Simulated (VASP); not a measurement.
A run of VASP 6.6.1 is set up as follows.

File POSCAR:

```
TiO2
1.0
    5.5619881362      0.0000000000      0.0000000000
   -2.7809940681      4.8168230215      0.0000000000
    0.0000000000      0.0000000000      6.0602254533
Ti O
3 6
Direct
    0.4661652404      0.0000000000      0.3333333333
    0.0000000000      0.4661652404      0.6666666667
    0.5338347596      0.5338347596      0.0000000000
    0.4135691121      0.2864176277      0.2136009961
    0.7228890820      0.1618845980      0.5469343295
    0.8474221117      0.5957375976      0.8802676628
    0.2663644552      0.4336222846      0.7863990039
    0.1418314255      0.7429422545      0.4530656705
    0.5756844251      0.8674752842      0.1197323372
```

INCAR.step1

```
  PREC = Accurate
  ENCUT = 520
  ISMEAR = 0
  SIGMA = 0.05
  LREAL = F
  LASPH = T
  NELM = 100
  NBANDS = 46
  GGA = PE
  ALGO = Normal
  EDIFF = 1E-4
  LWAVE = T
  LCHARG = F
```

Contents of INCAR.step2:

```
  PREC = Accurate
  ENCUT = 520
  EDIFF = 1E-6
  ISMEAR = 0
  SIGMA = 0.05
  LREAL = F
  LASPH = T
  NELM = 100
  ALGO = Normal
  ISIF = 2
  LWAVE = F
  LCHARG = F
  METAGGA = R2SCAN
  LMIXTAU = T
  NBANDS = 46
  ISTART = 1
```

KPOINTS

```
Automatic mesh
0
Gamma
  6 6 4
```

Potentials or basis: VASP PAW PBE potentials, release 64 (Ti_sv, O).

Command:

```sh
$ cat potpaw_PBE.64/Ti_sv/POTCAR potpaw_PBE.64/O/POTCAR > POTCAR
$ cp INCAR.step1 INCAR
$ mpirun -np 1 vasp_std > vasp.out
$ cp INCAR.step2 INCAR
$ mpirun -np 1 vasp_std > vasp.out
```

(1) What does it give for the band gap on the k mesh?

(2) Predict the pressure.

(3) Predict the largest force.

Results:

(1) 4.09 eV (least direct gap 4.11 eV).

(2) 1.7 GPa.

(3) 2.591 eV/Å.

Caveat: the cell differs from its parent crystal (all O atoms moved -0.100 Å, as atom 4 along Cartesian [1 -1 0]); the PAW data sets were made with another functional, which shifts forces and pressure a little.

Time and hardware: the r2SCAN single point behind this (9 atoms in its input) took 45 min (wall time) on one MPI rank of virtual AMD Turin. The host was shared with other jobs.
